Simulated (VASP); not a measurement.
Crystal: Re.

```
CELL_PARAMETERS angstrom
-1.54319 1.54319 1.54319
1.54319 -1.54319 1.54319
1.54319 1.54319 -1.54319
ATOMIC_POSITIONS crystal
Re 0.00000 0.00000 0.00000
```

This isn't the form of Re at room conditions, which is hcp.

| Quantity | Value |
| --- | --- |
| Program | VASP 6.6.1 |
| Task | relaxation of cell and atoms |
| Functional | LDA |
| Potentials or basis | VASP PAW LDA potentials, release 64 (Re) |
| Cutoff | 600 eV |
| k mesh | 18 × 18 × 18 |
| Occupations | gaussian, width 0.1 eV |
| Spin | no spin polarisation |

At the start: pressure -4.9 GPa; volume 14.70 Å³/atom.

**Question.** How do energy, volume and symmetry change on relaxing?

**Answer.** Over 7 steps the energy falls by 2.8 meV/atom and the volume is 14.52 Å³/atom (-1.2 %); space group Im-3m (No. 229, to 0.1 Å) before and after.

Step by step:
```csv
step,energy change (eV),largest force (eV/Å),pressure (GPa),volume (Å³)
1,0.0000,0.0000,-4.87,14.70
2,0.0503,0.0000,23.89,13.77
3,-0.0028,0.0000,-0.11,14.52
4,-0.0028,0.0000,-0.03,14.52
5,-0.0028,0.0000,0.06,14.51
6,-0.0028,0.0000,-0.17,14.52
7,-0.0028,0.0000,0.00,14.52
```

Final structure:
```
Re
1.0
    -1.53678    1.53678    1.53678
     1.53678   -1.53678    1.53678
     1.53678    1.53678   -1.53678
Re
1
Direct
  0.00000 0.00000 0.00000
```

Timing: the LDA cell relaxation behind this needed 59 s on one MPI rank of Intel Xeon 8481C. The command was `mpirun -np 1 vasp_std > vasp.out`. The host was shared, so the time is rough.
